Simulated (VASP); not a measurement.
Here is a VASP 6.6.1 calculation.

The input INCAR:

```
SYSTEM = NiO2
PREC = Accurate
ENCUT = 700
EDIFF = 1E-6
ISMEAR = 0
SIGMA = 0.05
LREAL = .False.
LASPH = .True.
NELM = 120
ALGO = Normal
ISIF = 2
LWAVE = .False.
LCHARG = .False.
GGA = PS
NBANDS = 22
GGA_COMPAT = .False.
```

Contents of KPOINTS:

```
Automatic mesh
0
Gamma
  12 12 6
  0 0 0
```

The input POSCAR:

```
NiO2
1.0
    2.8028105550      0.0000000000      0.0000000000
   -1.4014052775      2.4273051426      0.0000000000
    0.0000000000      0.0000000000      4.9060395955
Ni O
1 2
Direct
    0.0000000000      0.0000000000      0.5000000000
    0.6666666667      0.3333333333      0.6750910825
    0.3333333333      0.6666666667      0.3249089175
```

Potentials or basis: VASP PAW PBE potentials, release 64 (Ni_sv_GW, O).

Run with:

```bash
$ cat potpaw_PBE.64/Ni_sv_GW/POTCAR potpaw_PBE.64/O/POTCAR > POTCAR
$ mpirun -np 1 vasp_std > vasp.out
```

Q: Predict the pressure.

A: 7.6 GPa.

Q: What does it give for the band gap on the k mesh?

A: 1.03 eV (least direct gap 1.41 eV).

Q: What does it give for the largest force?

A: 1.349 eV/Å.

Forces on the atoms (eV/Å):
```
Ni   0.000  0.000  0.000
O    0.000  0.000  1.349
O    0.000  0.000 -1.349
```

Caveat: the cell stands under pressure; the PAW data sets were made with another functional, which shifts forces and pressure a little; the run has no spin polarisation. Spin polarisation is off, so any magnetic state and its effect on volume and gap are missing.

Cost: the PBEsol single point behind this (3 atoms in its input) needed 55 s (wall time) on one MPI rank of Intel Xeon Platinum 8488C (Sapphire Rapids). The host was shared, so the time is rough.
